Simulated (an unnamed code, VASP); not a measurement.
One calculation of CdH, two programs

File INCAR:

```
PREC = Accurate ; ENCUT = 500
EDIFF = 1E-7 ; ISMEAR = -1
SIGMA = 0.05 ; LREAL = F
LASPH = T ; NELM = 120
ALGO = Normal ; ISIF = 3
LWAVE = F ; LCHARG = F
LDIPOL = T ; IDIPOL = 3
DIPOL = 0.5 0.5 0.500 ; IBRION = 2
NSW = 80 ; EDIFFG = -0.01
GGA_COMPAT = F ; NELMIN = 4
NELMDL = -8 ; LATTICE_CONSTRAINTS = .TRUE. .TRUE. .FALSE.
```

Contents of KPOINTS:

```
Automatic mesh
0
Gamma
  11 11 1
```

File POSCAR:

```
CdH
1.0
    2.7650000000      0.0000000000      0.0000000000
    0.0000000000      2.7650000000      0.0000000000
    0.0000000000      0.0000000000     22.0000000000
Cd H
2 2
Direct
    0.0000000000      0.0000000000      0.5000000000
    0.5000000000      0.5000000000      0.5000000000
    0.0000000000      0.5000000000      0.5477272727
    0.5000000000      0.0000000000      0.4522727273
```

Input for the unnamed code:

```yaml
crystal:
  lattice:
    - [2.765, 0.0, 0.0]
    - [0.0, 2.765, 0.0]
    - [0.0, 0.0, 22.0]
  atoms:
    - { symbol: Cd, position: [0.0, 0.0, 0.5] }
    - { symbol: Cd, position: [0.5, 0.5, 0.5] }
    - { symbol: H, position: [0.0, 0.5, 0.5477272727] }
    - { symbol: H, position: [0.5, 0.0, 0.4522727273] }
  periodic: [true, true, false]
kpoints:
  mp_grid: { grid: [11, 11, 1] }
scf:
  occupations: { method: fermi_dirac, width: 0.05 }
hamiltonian:
  xc: lda
  pseudopotentials: { kind: paw }
output:
  forces: true
  stress: true
  write_density: true
  write_potential: true
  elf: true
  volumetric_format: npy
relax:
  f_tol: 0.01
  max_steps: 60
  cell: {}
```

Alike in both runs: task relaxation of cell and atoms; functional LDA; k mesh 11 × 11 × 1; occupations fermi-dirac, width 0.05 eV; no spin polarisation.

|  | VASP | unnamed code |
| --- | --- | --- |
| version | VASP 6.6.1 | unnamed code |
| potentials or method | VASP PAW LDA potentials, release 64 (Cd, H) | PAW with the unnamed code's default frozen-core files, scalar-relativistic |
| plane-wave cutoff (eV) | 500 | 420 |
| valence electrons in the cell | 26 | 42 |

```csv
,VASP,unnamed code,unnamed code less VASP
relaxed volume (Å³/atom),85.44,121.13,+35.691
relaxed length of the cell vector where the two differ most (Å),22.000,28.000,+6.0000
```

LDA's correlation is that of Perdew and Zunger in VASP and of Perdew and Wang (1992) in the unnamed code. One of these differences is far larger than is usual between the two programs; its cause wasn't traced. VASP's potentials hold 26 valence electrons a cell and the unnamed code's 42, so a difference there can come from the potentials and not from the codes. The unnamed code's warnings: slab cell height set, xc potential rough in thin density.

Noted on VASP's run: the volume moved by over 15 %.

Time and hardware:

|  | unnamed code | VASP |
| --- | --- | --- |
| wall time | 102 s | not given |
| run on | 2 threads | 1 core |
| processor | Arm Neoverse V1 | Intel Xeon Platinum 8488C (Sapphire Rapids) |
| launch command | `dft run input.yaml --threads 2 --pin off --max-ram 5120MiB --backend cpu --events-out ev --progress --plain --runs-dir out` | `mpirun -np 1 vasp_std > vasp.out` |

Each time is that of a single run on a shared host, so it is rough. The unnamed code's time covers its whole relaxation, of 23 steps. The unnamed code was a development build.
